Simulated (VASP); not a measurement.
# Y4F3: single point with PBE

The system is Y4F3.

```
Y F
1.0
     5.40165    0.00000    0.00000
     0.00000    5.40165    0.00000
     0.00000    0.00000    5.33579
Y F
4 3
Direct
  0.25397 0.25397 0.25200
  0.74603 0.74603 0.25200
  0.74603 0.25397 0.74800
  0.25397 0.74603 0.74800
  0.00000 0.00000 0.00000
  0.00000 0.00000 0.50000
  0.50000 0.50000 0.00000
```

The cell was generated, and may not be a known phase.

* Program: VASP 6.6.1
* Task: single point
* Functional: PBE
* Potentials or basis: VASP PAW PBE potentials, release 64 (Y_sv, F)
* Cutoff: 600 eV
* k mesh: 3 × 3 × 3
* Occupations: gaussian, width 0.2 eV
* Spin: no spin polarisation
* Dipole correction: no
* Further INCAR settings: ALGO = Normal; EDIFF = 1e-06; NBANDS = 42

```
Pressure               : 0.1 GPa
Largest force          : 0.017 eV/Å
Band gap on the k mesh : zero (an odd number of electrons rules out a gap without spin polarisation)
```

Forces in eV/Å, atoms in the order of the input:
```
Y    0.011  0.011  0.008
Y   -0.011 -0.011  0.008
Y   -0.011  0.011 -0.008
Y    0.011 -0.011 -0.008
F    0.000  0.000  0.000
F    0.000  0.000  0.000
F    0.000  0.000  0.000
```

Stress tensor (GPa, compression positive):
```
 0.10  0.00  0.00
 0.00  0.10  0.00
 0.00  0.00 -0.02
```

Levels at points of the mesh, in eV from the Fermi level:
```tsv
k point	band 30	band 31	band 32	band 33	band 34	band 35	band 36	band 37
(0.00, 0.00, 0.00)	-0.98	-0.94	-0.64	-0.64	-0.29	1.10	2.55	2.55
```

Run time: 56 s on 1 thread of Intel Xeon 8481C, on a shared host, peak memory 0.34 GiB.

Caveat: the k points lie up to 0.39 Å⁻¹ apart, too coarse for converged energies and pressures of a metal; an odd number of electrons without spin polarisation forces a metal; a magnetic or distorted state may lie lower.
